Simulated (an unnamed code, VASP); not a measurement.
# Two plane-wave programs on SnSe

File INCAR:

```
PREC = Accurate ; ENCUT = 520
EDIFF = 1E-8 ; ISMEAR = -1
SIGMA = 0.01 ; LREAL = F
LASPH = T ; NELM = 60
ALGO = Normal ; ISIF = 2
LWAVE = F ; LCHARG = F
GGA = PE ; LEFG = T
NBANDS = 50
```

The input KPOINTS:

```
Automatic mesh
0
Gamma
  3 8 7
```

File POSCAR:

```
SnSe
1.0
   11.6644585000      0.0000000000      0.0000000000
    0.0000000000      4.1262509500      0.0000000000
    0.0000000000      0.0000000000      4.7009074500
Sn Se
4 4
Direct
    0.6187868500      0.7500000000      0.3765543000
    0.8812131500      0.2500000000      0.8765543000
    0.3812131500      0.2500000000      0.6234457000
    0.1187868500      0.7500000000      0.1234457000
    0.1485530300      0.2500000000      0.5091818000
    0.6485530300      0.2500000000      0.9908182000
    0.3514469700      0.7500000000      0.0091818000
    0.8514469700      0.7500000000      0.4908182000
```

Input for the unnamed code:

```yaml
crystal:
  lattice:
    - [11.6644585, 0.0, 0.0]
    - [0.0, 4.12625095, 0.0]
    - [0.0, 0.0, 4.70090745]
  atoms:
    - { symbol: Sn, position: [0.61878685, 0.75, 0.3765543] }
    - { symbol: Sn, position: [0.88121315, 0.25, 0.8765543] }
    - { symbol: Sn, position: [0.38121315, 0.25, 0.6234457] }
    - { symbol: Sn, position: [0.11878685, 0.75, 0.1234457] }
    - { symbol: Se, position: [0.14855303, 0.25, 0.5091818] }
    - { symbol: Se, position: [0.64855303, 0.25, 0.9908182] }
    - { symbol: Se, position: [0.35144697, 0.75, 0.0091818] }
    - { symbol: Se, position: [0.85144697, 0.75, 0.4908182] }
kpoints:
  mp_grid: { grid: [3, 8, 7] }
scf:
  occupations: { method: fermi_dirac, width: 0.01 }
hamiltonian:
  xc: pbe
  pseudopotentials: { kind: paw }
output:
  forces: true
  stress: true
  populations: true
  efg: { quadrupole_moments_barn: { Sn: -0.132 }, contact_densities: true }
```

Alike in both runs: task electric field gradients; functional PBE; k mesh 3 × 8 × 7; occupations fermi-dirac, width 0.01 eV; no spin polarisation.

|  | VASP | unnamed code |
| --- | --- | --- |
| version | VASP 6.6.1 | unnamed code |
| potentials or method | VASP PAW PBE potentials, release 64 (Sn_d, Se) | plane-wave PAW, scalar-relativistic |
| plane-wave cutoff (eV) | 520 | 420 |
| valence electrons in the cell | 80 | 120 |

|  | VASP | unnamed code | unnamed code less VASP |
| --- | --- | --- | --- |
| gap on the k mesh at the Fermi level (eV) | 0.82 | 0.83 | +0.004 |
| pressure (GPa) | 1.1 | 1.1 | -0.04 |
| traceless stress, the component that is largest in VASP (GPa) | 0.23 | 0.23 | +0.003 |
| rms of the force components (eV/Å) | 0.128 | 0.119 | -0.0092 |
| size of Vzz on the site where it differs most (V/Å²) | 99.1 | 107.0 | +7.93 |

Atom by atom the forces differ by 0.010 eV/Å (rms over components). VASP's potentials hold 80 valence electrons a cell and the unnamed code's 120, so a difference there can come from the potentials and not from the codes.

How long it took:

|  | unnamed code | VASP |
| --- | --- | --- |
| wall time | 100 s | not given |
| run on | 1 thread | 1 core |
| processor | Arm Neoverse N1 | Intel Xeon 8259CL |
| launch command | `dft run input.yaml --threads 1 --pin off --max-ram 3072MiB --backend cpu --events-out ev --progress --plain --runs-dir out` | `mpirun -np 1 vasp_std > vasp.out` |

Each time is that of a single run on a host shared with other jobs, which can slow it. A time includes anything else that the run computed. The unnamed code was a development build.
